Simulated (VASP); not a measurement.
# B16H3N17 in VASP: further runs, part 2 of 2

VASP 6.6.1. The steps go on from the part before.

**3. Single point, PBE**

The input, INCAR:

```
PREC = Accurate
ENCUT = 520
EDIFF = 1E-6
ISMEAR = 0
SIGMA = 0.02
LREAL = Auto
LASPH = T
NELM = 120
ALGO = Normal
ISIF = 2
LWAVE = F
LCHARG = T
GGA = PE
LELF = T
LVHAR = T
NBANDS = 92
GGA_COMPAT = F
NELMDL = -8
```

The input, KPOINTS:

```
regular mesh
0
Gamma
  1 1 1
```

The input, POSCAR:

```
B16H3N17
1.0
   10.0400000000      0.0000000000      0.0000000000
   -5.0200000000      8.6948950000      0.0000000000
    0.0000000000      0.0000000000     12.0000000000
B N H
16 17 3
Direct
   -0.0076256333     -0.0051287566      0.0620553333
   -0.0076983234      0.2448527556      0.0622563333
   -0.0077036434      0.4947753826      0.0622100000
   -0.0076315102      0.7448156648      0.0620133333
    0.2425779236     -0.0050511248      0.0614538333
    0.2424169698      0.2448438998      0.0622198333
    0.2423390019      0.4948284022      0.0623794167
    0.2423922490      0.7448789203      0.0621735000
    0.4923753636     -0.0049815438      0.0618301667
    0.4924035712      0.2447033575      0.0619047500
    0.4923196061      0.4947447899      0.0623093333
    0.4923157456      0.7448743199      0.0623113333
    0.7422542875     -0.0050820625      0.0619458333
    0.7421603068      0.2447682232      0.0619708333
    0.7422430929      0.4946411659      0.0618302500
    0.7423043573      0.7448039338      0.0621155833
    0.1590084642      0.0781723069      0.0619564167
    0.1590153921      0.3281692303      0.0623635000
    0.1590135313      0.5781643137      0.0623290000
    0.1590063474      0.8281535315      0.0619005833
    0.4089685088      0.0781415992      0.0605673333
    0.4090290501      0.3281411679      0.0622485000
    0.4090098994      0.5781636236      0.0624193333
    0.4090243479      0.8282036758      0.0622405833
    0.6590160099      0.0781593107      0.0614435833
    0.6590267893      0.3281914273      0.0611996667
    0.6590016837      0.5781569530      0.0621234167
    0.6590000657      0.8281660676      0.0621785833
    0.9090059967      0.0781711568      0.0621258333
    0.9089857248      0.3281553141      0.0622395833
    0.9090068096      0.5781576431      0.0620457500
    0.9090063282      0.8281636524      0.0620285833
    0.5316925413      1.1527101822      0.3673612500
    0.5668698080      1.0820157115      0.4012400833
    0.5921951680      1.2556112523      0.4078155833
    0.4195013164      1.1084609992      0.3908590000
```

Potentials or basis: VASP PAW PBE potentials, release 64 (B, N, H).

Launch:

```sh
$ cat potpaw_PBE.64/B/POTCAR potpaw_PBE.64/N/POTCAR potpaw_PBE.64/H/POTCAR > POTCAR
$ mpirun -np 1 vasp_gam > vasp.out
```

OUTCAR:

```text
PREC = Accurate
   ENCUT = 520
   EDIFF = 1E-6
   ISMEAR = 0
   LREAL = Auto
   LASPH = T
   NELM = 120
   ISIF = 2
   GGA = PE
   NELMDL = -8

 ion  position               nearest neighbor table
   1  0.992  0.995  0.062-  17 1.45  29 1.45  32 1.45
   2  0.992  0.245  0.062-  30 1.45  29 1.45  18 1.45
   3  0.992  0.495  0.062-  30 1.45  31 1.45  19 1.45
   4  0.992  0.745  0.062-  20 1.45  31 1.45  32 1.45
   5  0.243  0.995  0.061-  21 1.45  17 1.45  20 1.45
   6  0.242  0.245  0.062-  22 1.45  17 1.45  18 1.45
[... 25 lines left out ...]
  32  0.909  0.828  0.062-  16 1.45   1 1.45   4 1.45
  33  0.532  0.153  0.367-  35 1.02  34 1.02  36 1.02
  34  0.567  0.082  0.401-  33 1.02
  35  0.592  0.256  0.408-  33 1.02
  36  0.420  0.108  0.391-  33 1.02

  LATTYP: Found a hexagonal cell.
 ALAT       =    10.0400000000
 C/A-ratio  =     1.1952191235

  Lattice vectors:

 A1 = (  10.0400000000,   0.0000000000,   0.0000000000)
 A2 = (  -5.0200000000,   8.6948950000,   0.0000000000)
 A3 = (   0.0000000000,   0.0000000000,  12.0000000000)

Analysis of symmetry for initial positions (statically):
=====================================================================
 Subroutine PRICEL returns:
 Original cell was already a primitive cell.

 Routine SETGRP: Setting up the symmetry group for a
 hexagonal supercell.

 Subroutine GETGRP returns: Found  1 space group operations
 (whereof  1 operations were pure point group operations)
 out of a pool of 24 trial point group operations.

The static configuration has the point symmetry C_1 .

Analysis of symmetry for dynamics (positions and initial velocities):
=====================================================================
 Subroutine PRICEL returns:
 Original cell was already a primitive cell.

 Routine SETGRP: Setting up the symmetry group for a
 hexagonal supercell.

 Subroutine GETGRP returns: Found  1 space group operations
 (whereof  1 operations were pure point group operations)
 out of a pool of 24 trial point group operations.

The dynamic configuration has the point symmetry C_1 .

 Subroutine INISYM returns: Found  1 space group operations
 (whereof  1 operations are pure point group operations),
 and found     1 'primitive' translations

----------------------------------------------------------------------------------------

                                     Primitive cell

  volume of cell :    1047.5609

  direct lattice vectors                    reciprocal lattice vectors
    10.040000000  0.000000000  0.000000000     0.099601594  0.057505007  0.000000000
    -5.020000000  8.694895000  0.000000000     0.000000000  0.115010014  0.000000000
     0.000000000  0.000000000 12.000000000     0.000000000  0.000000000  0.083333333

  length of vectors
    10.040000000 10.039999953 12.000000000     0.115010014  0.115010014  0.083333333

  position of ions in fractional coordinates (direct lattice)
     0.992374367  0.994871243  0.062055333
     0.992301677  0.244852756  0.062256333
     0.992296357  0.494775383  0.062210000
     0.992368490  0.744815665  0.062013333
     0.242577924  0.994948875  0.061453833
     0.242416970  0.244843900  0.062219833
[... 28 lines left out ...]
     0.592195168  0.255611252  0.407815583
     0.419501316  0.108460999  0.390859000

  ion indices of the primitive-cell ions
   primitive index   ion index
                 1           1
                 2           2
                 3           3
                 4           4
                 5           5
                 6           6
[... 28 lines left out ...]
                35          35
                36          36

----------------------------------------------------------------------------------------

 KPOINTS: regular mesh

Automatic generation of k-mesh.
 Grid dimensions read from file:
 generate k-points for:    1    1    1

 Generating k-lattice:

  Cartesian coordinates                     Fractional coordinates (reciprocal lattice)
     0.099601594  0.057505007  0.000000000     1.000000000  0.000000000  0.000000000
     0.000000000  0.115010014  0.000000000     0.000000000  1.000000000  0.000000000
     0.000000000  0.000000000  0.083333333     0.000000000  0.000000000  1.000000000

  Length of vectors
     0.115010014  0.115010014  0.083333333

  Shift w.r.t. Gamma in fractional coordinates (k-lattice)
     0.000000000  0.000000000  0.000000000

 Subroutine IBZKPT returns following result:
 ===========================================

 Found      1 irreducible k-points:

 Following reciprocal coordinates:
            Coordinates               Weight
  0.000000  0.000000  0.000000      1.000000
   k-points           NKPTS =      1   k-points in BZ     NKDIM =      1   number of bands    NBANDS=     92
   number of dos      NEDOS =    301   number of ions     NIONS =     36
   total plane-waves  NPLWV = 576000
   dimension x,y,z NGX =    80 NGY =   80 NGZ =   90
   dimension x,y,z NGXF=   160 NGYF=  160 NGZF=  180
   ions per type =              16  17   3
   NGX,Y,Z   is equivalent  to a cutoff of  13.25, 13.25, 12.47 a.u.
   NGXF,Y,Z  is equivalent  to a cutoff of  26.49, 26.49, 24.94 a.u.
 SYSTEM =  unknown system
   PREC   = accura    normal or accurate (medium, high low for compatibility)
   ISTART =      0    job   : 0-new  1-cont  2-samecut
   ICHARG =      2    charge: 1-file 2-atom 10-const
   ISPIN  =      1    spin polarized calculation?
   LNONCOLLINEAR =      F non collinear calculations
   LSORBIT =      F    spin-orbit coupling
   LASPH  =      T    aspherical Exc in radial PAW
   ENCUT  =  520.0 eV  38.22 Ry    6.18 a.u.  18.67 18.67 22.31*2*pi/ulx,y,z
   NELM   =    120;   NELMIN=  2; NELMDL= -8     # of ELM steps
   EDIFF  = 0.1E-05   stopping-criterion for ELM
   LREAL  =      T    real-space projection
   EDIFFG = 0.1E-04   stopping-criterion for IOM
   NSW    =      0    number of steps for IOM
[... 5 lines left out ...]
   TEBEG  =    0.0;   TEEND  =   0.0 temperature during run
   PSTRESS=    0.0 pullay stress
   NELECT =     136.0000    total number of electrons
   NUPDOWN=      -1.0000    fix difference up-down
   EMIN   =  10.00;   EMAX   =-10.00  energy-range for DOS
   EFERMI =   0.00;   METHOD = LEGACY
   ISMEAR =     0;   SIGMA  =   0.02  broadening in eV -4-tet -1-fermi 0-gaus
   EFERMI_NEDOS =   21; number of points for ismear=-14 and -15
   IALGO  =     38    algorithm
   IMIX   =      4    mixing-type and parameters
     AMIX     =   0.40;   BMIX     =  1.00
     AMIX_MAG =   1.60;   BMIX_MAG =  1.00
  volume/ion in A,a.u.               =      29.10       196.37
  Fermi-wavevector in a.u.,A,eV,Ry     =   0.828949  1.566487  9.349341  0.687157
  Thomas-Fermi vector in A             =   1.941413
   LORBIT       =      0    0 simple, 1 ext, 2 COOP (PROOUT), +10 PAW based schemes
   GGA     = PE    functional components
   LHFCALC =     F    Hartree Fock is set to
   AEXX    =    0.0000 exact exchange contribution
   IVDW    =     0    specifies the selected vdW correction
   LEPSILON=     F    determine dielectric tensor
   LRPA    =     F    only Hartree local field effects (RPA)
 non-spin polarized calculation
 Gauss-broadening in eV      SIGMA  =   0.02
  energy-cutoff  :      520.00
  volume of cell :     1047.56
 maximum number of plane-waves:     14138
 NGX is ok and might be reduce to    80
   NGX = 37   NGY = 37   NGZ = 45

 number of electron     135.9999992 magnetization

 Free energy of the ion-electron system (eV)
  ---------------------------------------------------
  ext. energy  EPLUGINS =         0.00000000
  ---------------------------------------------------
  free energy    TOTEN  =      -300.90971772 eV

  energy without entropy =     -300.90971772  energy(sigma->0) =     -300.90971772

 E-fermi :  -3.8418     XC(G=0):  -3.8621

 val. band max:       -3.9498054976   @ k =   0.0000   0.0000   0.0000
 cond. band min:       0.9644141713   @ k =   0.0000   0.0000   0.0000
 fundamental gap:      4.9142196689
 Fermi energy:        -3.8417568002

 k-point     1 :       0.0000    0.0000    0.0000
  band No.  band energies     occupation
      1     -20.9405      2.00000
      2     -19.8089      2.00000
      3     -19.8035      2.00000
      4     -19.8033      2.00000
      5     -19.7868      2.00000
      6     -19.7866      2.00000
[... 72 lines left out ...]
     79       2.4208      0.00000
     80       2.5306      0.00000
 [bands above 80 left out]

------------------------ aborting loop because EDIFF is reached ----------------------------------------

  FORCE on cell =-STRESS in cart. coord.  units (eV):
  Direction    XX          YY          ZZ          XY          YZ          ZX
  --------------------------------------------------------------------------------------
  -------------------------------------------------------------------------------------
  Total        1.5173744      1.5474160     -0.3940338      0.0118139      0.0103211      0.0157982
  in kB        2.3207269      2.3666736     -0.6026494      0.0180685      0.0157855      0.0241623
  external PRESSURE =       1.3615837 kB  Pullay stress =       0.0000000 kB

 VOLUME and BASIS-vectors are now :
 -----------------------------------------------------------------------------
  energy-cutoff  :      520.00
  volume of cell :     1047.56
      direct lattice vectors                 reciprocal lattice vectors
    10.040000000  0.000000000  0.000000000     0.099601594  0.057505007  0.000000000
    -5.020000000  8.694895000  0.000000000     0.000000000  0.115010014  0.000000000
     0.000000000  0.000000000 12.000000000     0.000000000  0.000000000  0.083333333

 POSITION                                       TOTAL-FORCE (eV/Angst)
 -----------------------------------------------------------------------------------
      4.96918      8.65030      0.74466        -0.003380     -0.001686     -0.002607
      8.73355      2.12897      0.74708        -0.001572      0.000213      0.000252
      7.47888      4.30202      0.74652        -0.001639     -0.001541      0.000710
      6.22441      6.47609      0.74416        -0.003622     -0.003470     -0.002722
     -2.55916      8.65098      0.73745        -0.006748     -0.002685      0.003503
      1.20475      2.12889      0.74664         0.005754      0.004261     -0.002881
[... 28 lines left out ...]
      4.66247      2.22251      4.89379        -0.001131      0.005211     -0.021671
      3.66732      0.94306      4.69031         0.014266      0.008248     -0.025564
 -----------------------------------------------------------------------------------
    total drift:                               -0.006879      0.000862     -0.001357

  FREE ENERGIE OF THE ION-ELECTRON SYSTEM (eV)
  ---------------------------------------------------
  free  energy   TOTEN  =      -300.9097177198 eV

  energy  without entropy=     -300.9097177198  energy(sigma->0) =     -300.90971772
```

It took 7.6 min on 1 thread of Intel Xeon 8259CL, shared host; peak memory 1 GiB.

Results:

| Item | Value |
| --- | --- |
| Free energy | -300.9097 eV |
| Largest force | 0.073 eV/Å |
| Band gap on the k mesh | 4.91 eV |

Forces in eV/Å, atoms in the order of the input:
```
B   -0.003 -0.002 -0.003
B   -0.002  0.000  0.000
B   -0.002 -0.002  0.001
B   -0.004 -0.003 -0.003
B   -0.007 -0.003  0.004
B    0.006  0.004 -0.003
B    0.002  0.001  0.003
B    0.005  0.001 -0.003
B    0.002  0.009 -0.001
B    0.009  0.000  0.000
B    0.003 -0.003  0.000
B   -0.001  0.002 -0.001
B   -0.001  0.001  0.001
B   -0.003  0.001  0.000
B    0.000 -0.004  0.003
B   -0.001 -0.002  0.000
N    0.005 -0.003  0.001
N   -0.002 -0.001  0.000
N   -0.001  0.000  0.000
N    0.001  0.007  0.001
N   -0.003 -0.004 -0.001
N   -0.009  0.002  0.000
N   -0.003 -0.001  0.000
N   -0.002 -0.008  0.001
N    0.001 -0.003 -0.001
N   -0.001  0.002 -0.003
N   -0.001  0.003 -0.001
N    0.001 -0.001  0.000
N    0.002  0.000  0.001
N    0.002  0.000  0.000
N    0.002  0.003  0.000
N    0.001  0.002  0.002
N   -0.014 -0.009  0.071
H    0.003 -0.002 -0.023
H   -0.001  0.005 -0.022
H    0.014  0.008 -0.026
```

Caveat: the k points lie up to 0.72 Å⁻¹ apart; there is no dipole correction, which matters where the two faces differ.
